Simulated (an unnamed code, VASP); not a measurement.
# ScSb2N3 in VASP and in the unnamed code

INCAR

```
SYSTEM = ScSb2N3
PREC     = Accurate       ! precision mode
ENCUT    = 600            ! plane-wave cutoff, eV
EDIFF    = 1E-6           ! SCF threshold, eV
ISMEAR   = 0              ! smearing method
SIGMA    = 0.1            ! smearing width, eV
LREAL    = .False.        ! projectors in reciprocal space
LASPH    = .True.         ! aspherical terms in the spheres
NELM     = 60             ! most SCF steps
ALGO     = Normal         ! electronic algorithm
ISIF     = 3              ! what is computed and relaxed
LWAVE    = .False.        ! write WAVECAR
LCHARG   = .False.        ! write CHGCAR
GGA      = PE             ! functional
IBRION   = 2              ! ionic algorithm
NSW      = 100            ! ionic steps
EDIFFG   = -0.01          ! ionic threshold
```

Contents of KPOINTS:

```
Automatic mesh
0
Gamma
  8 8 10
  0 0 0
```

The input POSCAR:

```
ScSb2N3
1.0
    4.7746494693      0.0000000000      0.0000000000
    0.0000000000      4.7746494693      0.0000000000
    0.0000000000      0.0000000000      4.3465901329
Sc Sb N
1 2 3
Direct
    0.0000000000      0.0000000000      0.0000000000
    0.5000000000      0.0000000000      0.5000000000
    0.0000000000      0.5000000000      0.5000000000
    0.5000000000      0.0000000000      0.0000000000
    0.0000000000      0.5000000000      0.0000000000
    0.0000000000      0.0000000000      0.5000000000
```

Input for the unnamed code:

```yaml
crystal:
  lattice:
    - [4.7746494693, 0.0, 0.0]
    - [0.0, 4.7746494693, 0.0]
    - [0.0, 0.0, 4.3465901329]
  atoms:
    - { symbol: Sc, position: [0.0, 0.0, 0.0] }
    - { symbol: Sb, position: [0.5, 0.0, 0.5] }
    - { symbol: Sb, position: [0.0, 0.5, 0.5] }
    - { symbol: "N", position: [0.5, 0.0, 0.0] }
    - { symbol: "N", position: [0.0, 0.5, 0.0] }
    - { symbol: "N", position: [0.0, 0.0, 0.5] }
basis:
  ecutwfc: 420
kpoints:
  mp_grid: { grid: [8, 8, 10] }
hamiltonian:
  xc: pbe
scf:
  occupations: { method: gaussian, width: 0.1 }
output:
  forces: true
  stress: true
  eigenvalues: true
  write_density: true
  write_potential: true
  elf: true
  volumetric_format: npy
relax:
  adjacent_minimum: "off"
  f_tol: 0.01
  max_steps: 80
  cell: { stress_tol: 0.05 }
```

Alike in both runs: task relaxation of cell and atoms; functional PBE; k mesh 8 × 8 × 10; occupations gaussian, width 0.1 eV; no spin polarisation.

|  | VASP | unnamed code |
| --- | --- | --- |
| version | VASP 6.6.1 | unnamed code |
| potentials or method | VASP PAW PBE potentials, release 64 (Sc_sv, Sb, N) | scalar-relativistic, plane waves, PAW |
| plane-wave cutoff (eV) | 600 | 420 |
| valence electrons in the cell | 36 | 56 |

VASP gave:

```
gap on the k mesh at the Fermi level, each at its own relaxed structure (eV)  : none
relaxed volume (Å³/atom)                                                      : 16.52
relaxed length of the cell vector where the two differ most in proportion (Å) : 4.775
```

Q: Which values does the unnamed code return?

A: gap on the k mesh at the Fermi level, each at its own relaxed structure (eV): none; relaxed volume (Å³/atom): 16.55; relaxed length of the cell vector where the two differ most in proportion (Å): 4.782.

A gap of «none» marks a metal or a gap that the smearing closes. VASP's potentials hold 36 valence electrons a cell and the unnamed code's 56, so a difference there can come from the potentials and not from the codes.

Spin-orbit coupling is off throughout.

Run times:

- unnamed code: 74 s of wall time on 1 thread of an Arm Neoverse V1, started by `dft run input.yaml --threads 1 --pin off --max-ram 2560MiB --backend cpu --events-out ev --progress --plain --runs-dir out`.

Each run was timed once on a host shared with other jobs, which can slow it. The unnamed code's time covers its whole relaxation, of 4 steps. The unnamed code was a development build. These times show the scale of the cost.
